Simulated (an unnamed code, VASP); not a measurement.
One calculation of AlO, two programs

The input INCAR:

```
PREC     = Accurate       # precision mode
ENCUT    = 600            # plane-wave cutoff, eV
EDIFF    = 1E-6           # SCF threshold, eV
ISMEAR   = 0              # smearing method
SIGMA    = 0.1            # smearing width, eV
LREAL    = False          # projectors in reciprocal space
LASPH    = True           # aspherical terms in the spheres
NELM     = 60             # most SCF steps
ALGO     = Normal         # electronic algorithm
ISIF     = 3              # what is computed and relaxed
LWAVE    = False          # write WAVECAR
LCHARG   = False          # write CHGCAR
GGA      = PE             # functional
IBRION   = 2              # ionic algorithm
NSW      = 80             # ionic steps
EDIFFG   = -0.01          # ionic threshold
```

KPOINTS

```
Automatic mesh
0
Gamma
  18 18 4
```

POSCAR

```
AlO
1.0
    2.9369950118      0.0000000000      0.0000000000
   -1.4684975059      2.5435122910      0.0000000000
    0.0000000000      0.0000000000     10.6768490314
Al O
2 2
Direct
    0.6666666667      0.3333333333      0.4718422380
    0.3333333333      0.6666666667      0.9718422380
    0.6666666667      0.3333333333      0.9081577620
    0.3333333333      0.6666666667      0.4081577620
```

Input for the unnamed code:

```yaml
crystal:
  lattice:
    - [2.9369950118, 0.0, 0.0]
    - [-1.4684975059, 2.543512291, 0.0]
    - [0.0, 0.0, 10.6768490314]
  atoms:
    - { symbol: Al, position: [0.6666666667, 0.3333333333, 0.471842238] }
    - { symbol: Al, position: [0.3333333333, 0.6666666667, 0.971842238] }
    - { symbol: O, position: [0.6666666667, 0.3333333333, 0.908157762] }
    - { symbol: O, position: [0.3333333333, 0.6666666667, 0.408157762] }
basis:
  ecutwfc: 420
kpoints:
  mp_grid: { grid: [18, 18, 4] }
hamiltonian:
  xc: pbe
scf:
  occupations: { method: gaussian, width: 0.1 }
output:
  forces: true
  stress: true
  eigenvalues: true
  write_density: true
  write_potential: true
  elf: true
  volumetric_format: npy
relax:
  adjacent_minimum: "off"
  f_tol: 0.01
  max_steps: 60
  cell: { stress_tol: 0.1 }
```

Alike in both runs: task relaxation of cell and atoms; functional PBE; k mesh 18 × 18 × 4; occupations gaussian, width 0.1 eV; no spin polarisation.

|  | VASP | unnamed code |
| --- | --- | --- |
| version | VASP 6.6.1 | unnamed code |
| potentials or method | VASP PAW PBE potentials, release 64 (Al, O) | scalar-relativistic, plane waves, PAW |
| plane-wave cutoff (eV) | 600 | 420 |
| valence electrons in the cell | 18 | 18 |

The unnamed code gave:

```
gap on the k mesh at the Fermi level, each at its own relaxed structure (eV)  : none
relaxed volume (Å³/atom)                                                      : 19.94
relaxed length of the cell vector where the two differ most in proportion (Å) : 10.677
```

What did VASP give for the same quantities?

gap on the k mesh at the Fermi level, each at its own relaxed structure (eV): none; relaxed volume (Å³/atom): 19.31; relaxed length of the cell vector where the two differ most in proportion (Å): 10.339.

A gap of «none» marks a metal or a gap that the smearing closes.

How long it took:

- unnamed code: 16 s of wall time on 1 thread of an Intel Xeon Platinum 8488C (Sapphire Rapids), started by `dft run input.yaml --threads 1 --pin off --max-ram 2560MiB --backend cpu --events-out ev --progress --plain --runs-dir out`.

Each run was timed once on a host shared with other jobs, which can slow it. The unnamed code's time covers its whole relaxation, of 2 steps. The unnamed code was a development build.
